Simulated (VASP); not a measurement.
SnSe2: single point with PBE

SnSe2:

```xyz
6
Lattice="3.9709 0.0000 0.0000 0.0000 3.9709 0.0000 0.0000 0.0000 13.9329" Properties=species:S:1:pos:R:3 pbc="T T T"
Sn    0.0000    0.0000    6.9664
Sn    1.9854    1.9854    0.0000
Se    0.0000    1.9854   12.2828
Se    0.0000    1.9854    5.3164
Se    1.9854    0.0000    8.6165
Se    1.9854    0.0000    1.6501
```

```json
{
  "Program": "VASP 6.6.1",
  "Task": "single point",
  "Functional": "PBE",
  "Potentials or basis": "VASP PAW PBE potentials, release 64 (Sn_d, Se)",
  "Cutoff": "520 eV",
  "k mesh": "6 × 6 × 2",
  "Occupations": "gaussian, width 0.1 eV",
  "Spin": "no spin polarisation"
}
```

- Pressure: -0.1 GPa
- Largest force: 0.020 eV/Å
- Band gap on the k mesh: 0.47 eV (least direct gap 0.71 eV)

Forces in eV/Å, atoms in the order of the input:
```
Sn   0.000  0.000  0.000
Sn   0.000  0.000  0.000
Se   0.000  0.000 -0.020
Se   0.000  0.000 -0.020
Se   0.000  0.000  0.020
Se   0.000  0.000  0.020
```

Levels at points of the mesh, in eV from the valence-band top:
| k point | band 24 | band 25 | band 26 | band 27 | band 28 | band 29 |
| --- | --- | --- | --- | --- | --- | --- |
| (0.00, 0.00, 0.00) | -0.36 | -0.24 | -0.24 | 0.47 | 1.35 | 1.87 |
| (0.50, 0.00, 0.00) | -1.47 | 0.00 | 0.00 | 1.12 | 1.12 | 3.92 |
| (0.50, 0.50, 0.00) | -2.00 | -1.32 | -1.32 | 1.56 | 1.56 | 2.74 |
| (0.00, 0.00, 0.50) | -0.34 | -0.26 | -0.26 | 0.94 | 0.94 | 1.89 |
| (0.50, 0.00, 0.50) | -1.52 | 0.00 | 0.00 | 1.16 | 1.16 | 3.90 |
| (0.50, 0.50, 0.50) | -2.00 | -1.33 | -1.33 | 1.57 | 1.57 | 2.97 |

Wall time 81 s on 1 thread of Intel(R) Xeon(R) 6975P-C (Granite Rapids), on a shared host, peak memory 0.36 GiB.

Caveat: spin-orbit coupling is left out, which moves the levels of the heavy elements; this functional lacks dispersion, which binds the layers, so the pressure and a relaxed spacing across them are unreliable. A k mesh can miss the band edges.
